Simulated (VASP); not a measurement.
# HfMo14 (a cell with a defect) in VASP: single point with PBEsol

Aim: the single point of HfMo14 (a cell with a defect) with PBEsol.

Everything below comes from runs of VASP 6.6.1. Logs are shortened: lines on timing, memory, paths and dates and some standing lists are left out, and cuts for length are marked.

### 1 The cell of the first run

The cell holds a defect, 15 atoms: a = 6.323 Å, b = 6.323 Å, c = 6.323 Å, α = 90.00°, β = 90.00°, γ = 90.00°.

### 2 Single point, PBEsol

INCAR reads:

```
ALGO = Normal ; EDIFF = 1E-6
ENCUT = 400 ; GGA = PS
GGA_COMPAT = False ; ISIF = 2
ISMEAR = 1 ; LASPH = True
LCHARG = False ; LREAL = False
LWAVE = False ; NBANDS = 116
NELM = 120 ; PREC = Accurate
SIGMA = 0.1
```

KPOINTS reads:

```
k-points
0
Gamma
  3 3 3
```

POSCAR reads:

```
HfMo14
1.0
    6.3226243300      0.0000000000      0.0000000000
    0.0000000000      6.3226243300      0.0000000000
    0.0000000000      0.0000000000      6.3226243300
Mo Hf
14 1
Direct
   -0.0019004800     -0.0015845900     -0.0023767100
   -0.0022758900     -0.0019664600      0.5017709800
    0.2466225900      0.2469954600      0.7572293900
   -0.0022487100      0.5025587300     -0.0027170300
    0.2466147700      0.7579688300      0.2461295900
   -0.0148564200      0.5054192300      0.5047110900
    0.2524650600      0.7418334300      0.7410507200
    0.5022390400     -0.0019986300     -0.0026811800
    0.7576674900      0.2469766000      0.2461466800
    0.5051617900     -0.0145321400      0.5047027400
    0.7415090300      0.2527710500      0.7410416900
    0.5051403900      0.5054238800     -0.0153215100
    0.7415152900      0.7418191500      0.2520161400
    0.7512277800      0.7515785600      0.7507741000
    0.2720984700      0.2723889500      0.2716493600
```

Potentials or basis: VASP PAW PBE potentials, release 64 (Mo_sv, Hf_pv).

Run with:

```
cat potpaw_PBE.64/Mo_sv/POTCAR potpaw_PBE.64/Hf_pv/POTCAR > POTCAR
mpirun -np 1 vasp_std > vasp.out
```

OUTCAR:

```text
EDIFF = 1E-6
   ENCUT = 400
   GGA = PS
   ISIF = 2
   ISMEAR = 1
   LASPH = True
   LREAL = False
   NELM = 120
   PREC = Accurate

 ion  position               nearest neighbor table
   1  0.998  0.998  0.998-   5 2.69   3 2.69   9 2.69  14 2.70   7 2.80  11 2.80  13 2.80  15 3.00
                             2 3.14   4 3.14   8 3.14   8 3.19   4 3.19   2 3.19
   2  0.998  0.998  0.502-  14 2.71   5 2.72   9 2.72   7 2.74  11 2.74   3 2.75  13 2.78  15 2.85
                            10 3.12   6 3.12   1 3.14   1 3.19   6 3.21  10 3.21
   3  0.247  0.247  0.757-   1 2.69   4 2.72   8 2.72  12 2.72   2 2.75   6 2.82  10 2.82  15 3.08
                             7 3.13  11 3.13  11 3.20   7 3.20  15 3.26
   4  0.998  0.503  0.997-  14 2.71   3 2.72   9 2.72   7 2.74  13 2.74   5 2.75  11 2.78  15 2.85
                             6 3.12  12 3.12   1 3.14   1 3.19  12 3.21   6 3.21
   5  0.247  0.758  0.246-   1 2.69   8 2.72   2 2.72  10 2.72   4 2.75  12 2.82   6 2.82  15 3.08
                            13 3.13   7 3.13   7 3.20  13 3.20  15 3.26
   6  0.985  0.505  0.505-  14 2.65  11 2.68  13 2.68   7 2.71   9 2.72  15 2.76   3 2.82   5 2.82
                             4 3.12   2 3.12   2 3.21   4 3.21
   7  0.252  0.742  0.741-  10 2.68  12 2.68   6 2.71   2 2.74   4 2.74   8 2.78   1 2.80   3 3.13
                             5 3.13  14 3.15  14 3.17   5 3.20   3 3.20
   8  0.502  0.998  0.997-  14 2.71   5 2.72   3 2.72  13 2.74  11 2.74   9 2.75   7 2.78  15 2.85
                            12 3.12  10 3.12   1 3.14   1 3.19  10 3.21  12 3.21
   9  0.758  0.247  0.246-   1 2.69   4 2.72   2 2.72   6 2.72   8 2.75  12 2.82  10 2.82  15 3.08
                            13 3.13  11 3.13  11 3.20  13 3.20  15 3.26
  10  0.505  0.985  0.505-  14 2.65   7 2.68  13 2.68  11 2.71   5 2.72  15 2.76   9 2.82   3 2.82
                             2 3.12   8 3.12   8 3.21   2 3.21
  11  0.742  0.253  0.741-   6 2.68  12 2.68  10 2.71   2 2.74   8 2.74   4 2.78   1 2.80   3 3.13
                             9 3.13  14 3.15  14 3.17   9 3.20   3 3.20
  12  0.505  0.505  0.985-  14 2.65  11 2.68   7 2.68  13 2.71   3 2.72  15 2.76   9 2.82   5 2.82
                             8 3.12   4 3.12   4 3.21   8 3.21
  13  0.742  0.742  0.252-  10 2.68   6 2.68  12 2.71   8 2.74   4 2.74   2 2.78   1 2.80   9 3.13
                             5 3.13  14 3.15  14 3.17   5 3.20   9 3.20
  14  0.751  0.752  0.751-  10 2.65   6 2.65  12 2.65   1 2.70   2 2.71   8 2.71   4 2.71  13 3.15
                             7 3.15  11 3.15  11 3.17   7 3.17  13 3.17
  15  0.272  0.272  0.272-  10 2.76   6 2.76  12 2.76   2 2.85   8 2.85   4 2.85   1 3.00   9 3.08
                             3 3.08   5 3.08   3 3.26   5 3.26   9 3.26

  LATTYP: Found a simple cubic cell.
 ALAT       =     6.3226243300

  Lattice vectors:

 A1 = (   6.3226243300,   0.0000000000,   0.0000000000)
 A2 = (   0.0000000000,   6.3226243300,   0.0000000000)
 A3 = (   0.0000000000,   0.0000000000,   6.3226243300)

Analysis of symmetry for initial positions (statically):
[... 168 lines left out ...]
   IVDW    =     0    specifies the selected vdW correction
   LEPSILON=     F    determine dielectric tensor
   LRPA    =     F    only Hartree local field effects (RPA)
 non-spin polarized calculation
 Methfessel and Paxton  Order N= 1 SIGMA  =   0.10
  energy-cutoff  :      400.00
  volume of cell :      252.75
 maximum number of plane-waves:      4625
 NGX is ok and might be reduce to    42
   NGX = 21   NGY = 21   NGZ = 21

 number of electron     206.0000004 magnetization

 Free energy of the ion-electron system (eV)
  ---------------------------------------------------
  ext. energy  EPLUGINS =         0.00000000
  ---------------------------------------------------
  free energy    TOTEN  =      -172.34586377 eV

  energy without entropy =     -172.33628746  energy(sigma->0) =     -172.34267167

 E-fermi :  10.6972     XC(G=0): -13.0102

 val. band max:       10.6519797602   @ k =   0.0000   0.0000   0.0000
 cond. band min:      10.7033110020   @ k =  -0.3333   0.0000   0.3333
 fundamental gap:      0.0513312418
 Fermi energy:        10.6971989826

 k-point     1 :       0.0000    0.0000    0.0000
  band No.  band energies     occupation
      1     -50.1444      2.00000
      2     -50.0064      2.00000
      3     -50.0063      2.00000
      4     -49.9808      2.00000
      5     -49.9562      2.00000
      6     -49.9383      2.00000
[... 1641 lines left out ...]
    114      12.4926     -0.00000
    115      12.5527     -0.00000
 [bands above 115 left out]

------------------------ aborting loop because EDIFF is reached ----------------------------------------

  FORCE on cell =-STRESS in cart. coord.  units (eV):
  Direction    XX          YY          ZZ          XY          YZ          ZX
  --------------------------------------------------------------------------------------
  -------------------------------------------------------------------------------------
  Total      -13.6819068    -13.6822859    -13.6824947     -2.1331001     -2.1360273     -2.1335574
  in kB      -86.7291469    -86.7315503    -86.7328736    -13.5216498    -13.5402051    -13.5245486
  external PRESSURE =     -86.7311902 kB  Pullay stress =       0.0000000 kB

 VOLUME and BASIS-vectors are now :
 -----------------------------------------------------------------------------
  energy-cutoff  :      400.00
  volume of cell :      252.75
      direct lattice vectors                 reciprocal lattice vectors
     6.322624330  0.000000000  0.000000000     0.158162173  0.000000000  0.000000000
     0.000000000  6.322624330  0.000000000     0.000000000  0.158162173  0.000000000
     0.000000000  0.000000000  6.322624330     0.000000000  0.000000000  0.158162173

 POSITION                                       TOTAL-FORCE (eV/Angst)
 -----------------------------------------------------------------------------------
      6.31061      6.31261      6.30760        -0.003467     -0.003262     -0.002604
      6.30823      6.31019      3.17251         0.006279      0.004611      0.018064
      1.55930      1.56166      4.78768        -0.049977     -0.052589      0.039217
      6.30841      3.17749      6.30545         0.004252      0.017486      0.005718
      1.55925      4.79235      1.55618        -0.050330      0.040898     -0.048555
      6.22869      3.19558      3.19110         0.010207      0.001844     -0.001508
      1.59624      4.69033      4.68539        -0.052878      0.046214      0.045773
      3.17547      6.30999      6.30567         0.017623      0.007123      0.002811
      4.79045      1.56154      1.55629         0.040674     -0.051548     -0.050008
      3.19395      6.23074      3.19105        -0.002260      0.009695      0.000103
      4.68828      1.59818      4.68533         0.045969     -0.052524      0.046730
      3.19381      3.19561      6.22575         0.000672      0.000274      0.010379
      4.68832      4.69024      1.59340         0.046163      0.046414     -0.053063
      4.74973      4.75195      4.74686         0.032575      0.030632      0.032158
      1.72038      1.72221      1.71754        -0.045502     -0.045268     -0.045216
 -----------------------------------------------------------------------------------
    total drift:                                0.000270     -0.000038      0.000409

  FREE ENERGIE OF THE ION-ELECTRON SYSTEM (eV)
  ---------------------------------------------------
  free  energy   TOTEN  =      -172.3458637694 eV

  energy  without entropy=     -172.3362874624  energy(sigma->0) =     -172.34267167
```

It took 3.7 min on 1 thread of Intel Xeon 6975P-C (Granite Rapids), shared host; peak memory 0.37 GiB.

What came out:

| Item | Value |
| --- | --- |
| Free energy | -172.3459 eV |
| Pressure | -8.7 GPa |
| Largest force | 0.084 eV/Å |
| Band gap on the k mesh | zero (bands 103 and 104 overlap by 0.81 eV) |

Forces in eV/Å, atoms in the order of the input:
```
Mo  -0.003 -0.003 -0.003
Mo   0.006  0.005  0.018
Mo  -0.050 -0.053  0.039
Mo   0.004  0.017  0.006
Mo  -0.050  0.041 -0.049
Mo   0.010  0.002 -0.002
Mo  -0.053  0.046  0.046
Mo   0.018  0.007  0.003
Mo   0.041 -0.052 -0.050
Mo  -0.002  0.010  0.000
Mo   0.046 -0.053  0.047
Mo   0.001  0.000  0.010
Mo   0.046  0.046 -0.053
Mo   0.033  0.031  0.032
Hf  -0.046 -0.045 -0.045
```

Stress tensor (GPa, compression positive):
```
-8.67 -1.35 -1.35
-1.35 -8.67 -1.35
-1.35 -1.35 -8.67
```

Caveat: the PAW data sets were made with another functional, which shifts forces and pressure a little; spin-orbit coupling is left out, which moves the levels of the heavy elements.
